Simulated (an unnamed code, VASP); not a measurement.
# Two plane-wave programs on WSe2

INCAR

```
SYSTEM = WSe2
PREC = Accurate
ENCUT = 400
EDIFF = 1E-6
ISMEAR = 0
SIGMA = 0.04
LREAL = .FALSE.
LASPH = .TRUE.
NELM = 120
ALGO = Normal
ISIF = 2
LWAVE = .FALSE.
LCHARG = .FALSE.
LDIPOL = .TRUE.
IDIPOL = 3
DIPOL = 0.5 0.5 0.378
GGA = PS
NBANDS = 20
GGA_COMPAT = .FALSE.
NELMDL = -8
```

KPOINTS

```
Automatic mesh
0
G
  12 12 1
  0 0 0
```

Contents of POSCAR:

```
WSe2
1.0
    3.2678453115      0.0000000000      0.0000000000
   -1.6339226558      2.8300370554      0.0000000000
    0.0000000000      0.0000000000     24.6800000000
Se W
2 1
Direct
    0.6666666667      0.3333333333      0.3104318511
    0.6666666667      0.3333333333      0.4459905518
    0.3333333333      0.6666666667      0.3781659821
```

Input for the unnamed code:

```yaml
crystal:
  lattice:
    - [3.2678453115, 0.0, 0.0]
    - [-1.6339226558, 2.8300370554, 0.0]
    - [0.0, 0.0, 24.68]
  atoms:
    - { symbol: Se, position: [0.6666666667, 0.3333333333, 0.3104318511] }
    - { symbol: W, position: [0.3333333333, 0.6666666667, 0.3781659821] }
    - { symbol: Se, position: [0.6666666667, 0.3333333333, 0.4459905518] }
basis:
  ecutwfc: 420
kpoints:
  mp_grid: { grid: [12, 12, 1] }
hamiltonian:
  xc: pbesol
  pseudopotentials: { kind: paw, paw: { folder: soft_1 } }
scf:
  occupations: { method: gaussian, width: 0.04 }
  n_extra_bands: 7
  max_iter: 160
output:
  forces: true
  eigenvalues: true
  write_density: true
  write_potential: true
  elf: true
  volumetric_format: npy
efield:
  axis: 3
  dipole_correction: true
```

Alike in both runs: task single point; functional PBEsol; k mesh 12 × 12 × 1; occupations gaussian, width 0.04 eV; no spin polarisation.

```csv
,VASP,unnamed code
version,VASP 6.6.1,unnamed code
potentials or method,"VASP PAW PBE potentials, release 64 (Se, W_sv), cutoff 400 eV","scalar-relativistic, plane waves, PAW"
valence electrons in the cell,26,46
```

The unnamed code gave:

```
gap on the k mesh at the Fermi level (eV) : 1.69
least direct gap on the mesh (eV)         : 1.70
rms of the force components (eV/Å)        : 0.015
```

Problem. Which values does VASP return?

Solution. gap on the k mesh at the Fermi level (eV): 1.69; least direct gap on the mesh (eV): 1.70; rms of the force components (eV/Å): 0.039.

VASP's potentials were made for PBE, not for PBEsol, and the unnamed code warns of the same on its side. VASP's potentials hold 26 valence electrons a cell and the unnamed code's 46, so a difference there can come from the potentials and not from the codes.

Spin-orbit coupling is off throughout.

Run times:

|  | unnamed code | VASP |
| --- | --- | --- |
| wall time | 6.6 s | not given |
| run on | 2 threads | 1 core |
| processor | Intel Xeon 6975P-C (Granite Rapids) | Intel Xeon Platinum 8488C (Sapphire Rapids) |
| launch command | `dft run input.yaml --threads 2 --pin off --max-ram 5120MiB --backend cpu --events-out ev --progress --plain --runs-dir out` | `mpirun -np 1 vasp_std > vasp.out` |

Each run was timed once on a host shared with other jobs, which can slow it. A run may also have computed things that aren't shown. The unnamed code was a development build.
